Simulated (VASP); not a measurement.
A run of VASP 6.6.1 is set up as follows.

Contents of INCAR:

```
SYSTEM = Si
PREC     = Accurate       ! precision mode
ENCUT    = 500            ! plane-wave cutoff, eV
EDIFF    = 1E-6           ! SCF threshold, eV
ISMEAR   = 0              ! smearing method
SIGMA    = 0.02           ! smearing width, eV
LREAL    = .False.        ! projectors in reciprocal space
LASPH    = .True.         ! aspherical terms in the spheres
NELM     = 120            ! most SCF steps
ALGO     = Normal         ! electronic algorithm
ISIF     = 2              ! what is computed and relaxed
LWAVE    = .False.        ! write WAVECAR
LCHARG   = .False.        ! write CHGCAR
GGA      = PE             ! functional
NBANDS   = 11             ! bands
GGA_COMPAT= .False.
```

KPOINTS

```
regular mesh
0
Gamma
  10 10 10
  0 0 0
```

Contents of POSCAR:

```
Si
1.0
    0.0000000000      2.7351079805      2.7351079805
    2.7351079805      0.0000000000      2.7351079805
    2.7351079805      2.7351079805      0.0000000000
Si
2
Direct
    0.7500000000      0.7500000000      0.7500000000
    0.5000000000      0.5000000000      0.5000000000
```

Potentials or basis: VASP PAW PBE potentials, release 64 (Si).

Run with:

```sh
$ cat potpaw_PBE.64/Si/POTCAR > POTCAR
$ mpirun -np 1 vasp_std > vasp.out
```

Estimate the band gap on the k mesh.

0.62 eV (least direct gap 2.56 eV).

Predict the pressure.

-0.1 GPa.

A k mesh can miss the band edges.

Run time: the PBE single point behind this (2 atoms in its input) took 10 s (wall time) on one MPI rank of Intel Xeon 8481C. The host was shared, so the time is rough.
